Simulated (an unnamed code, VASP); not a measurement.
## Two plane-wave programs on GaP

Contents of POSCAR:

```
GaP
1.0
    0.0262915783      2.7244368729      2.7244368729
    2.7244368729      0.0262915783      2.7244368729
    2.7244368729      2.7244368729      0.0262915783
Ga P
1 1
Direct
    0.0006548888      0.0006548888      0.0006548888
    0.2493451112      0.2493451112      0.2493451112
```

The input INCAR.step1:

```
SYSTEM = GaP
PREC = Accurate ; ENCUT = 520
EDIFF = 1E-5 ; ISMEAR = 0
SIGMA = 0.01 ; LREAL = .False.
LASPH = .True. ; NELM = 100
ALGO = Normal ; ISIF = 2
LWAVE = .True. ; LCHARG = .False.
GGA = PE ; NBANDS = 16
```

File INCAR.step2:

```
SYSTEM = GaP
PREC = Accurate ; ENCUT = 520
EDIFF = 1E-6 ; ISMEAR = 0
SIGMA = 0.01 ; LREAL = .False.
LASPH = .True. ; NELM = 100
ALGO = Normal ; ISIF = 2
LWAVE = .False. ; LCHARG = .False.
GGA = PE ; LHFCALC = .True.
HFSCREEN = 0.2079 ; PRECFOCK = Normal
ISTART = 1 ; NBANDS = 16
```

File KPOINTS:

```
regular mesh
0
Gamma
  6 6 6
  0 0 0
```

Input for the unnamed code:

```yaml
crystal:
  lattice:
    - [0.0262915783, 2.7244368729, 2.7244368729]
    - [2.7244368729, 0.0262915783, 2.7244368729]
    - [2.7244368729, 2.7244368729, 0.0262915783]
  atoms:
    - { symbol: Ga, position: [0.0006548888, 0.0006548888, 0.0006548888] }
    - { symbol: P, position: [0.2493451112, 0.2493451112, 0.2493451112] }
kpoints:
  mp_grid: { grid: [6, 6, 6] }
  band_path:
    path:
      - [0.0, 0.0, 0.0]
      - [-0.5, -0.5, 0.0]
      - [-0.375, -0.375, 0.25]
      - [-0.375, 0.0, 0.375]
      - [0.0, 0.0, 0.5]
      - [-0.5, -0.25, 0.25]
      - [0.0, 0.429687, 0.429688]
    npoints: 1
hamiltonian:
  xc: hse06
scf:
  occupations: { method: fixed }
  n_extra_bands: 4
output:
  forces: true
  stress: true
  eigenvalues: true
```

Change from the starting cell: epitaxial_111 strain -1.0%.

Alike in both runs: task single point; functional HSE06; k mesh 6 × 6 × 6; no spin polarisation.

|  | VASP | unnamed code |
| --- | --- | --- |
| version | VASP 6.6.1 | unnamed code |
| potentials or method | VASP PAW PBE potentials, release 64 (Ga_d, P) | plane waves, PAW |
| plane-wave cutoff (eV) | 520 | 420 |
| occupations | gaussian, width 0.01 eV | fixed |
| valence electrons in the cell | 18 | 18 |

|  | VASP | unnamed code | unnamed code less VASP |
| --- | --- | --- | --- |
| gap on the k mesh at the Fermi level (eV) | 2.20 | 2.20 | -0.003 |
| pressure (GPa) | 2.0 | 2.2 | +0.19 |
| traceless stress, the component that is largest in VASP (GPa) | -0.73 | -0.73 | -0.002 |

The unnamed code's warnings: stress exchange threshold loose, stress scf threshold loose.

Run times:

|  | unnamed code | VASP |
| --- | --- | --- |
| wall time | 26 s | not given |
| run on | 2 threads | 1 core |
| processor | AMD EPYC 7R13 (Zen 3) | virtual AMD Turin |
| GPUs | 1 NVIDIA H100 GPU | none |
| launch command | not recorded | `mpirun -np 1 vasp_std > vasp.out` |

Each run was timed once on a shared host, so it is rough. A time includes anything else that the run computed. The unnamed code was a development build. These times show the scale of the cost.
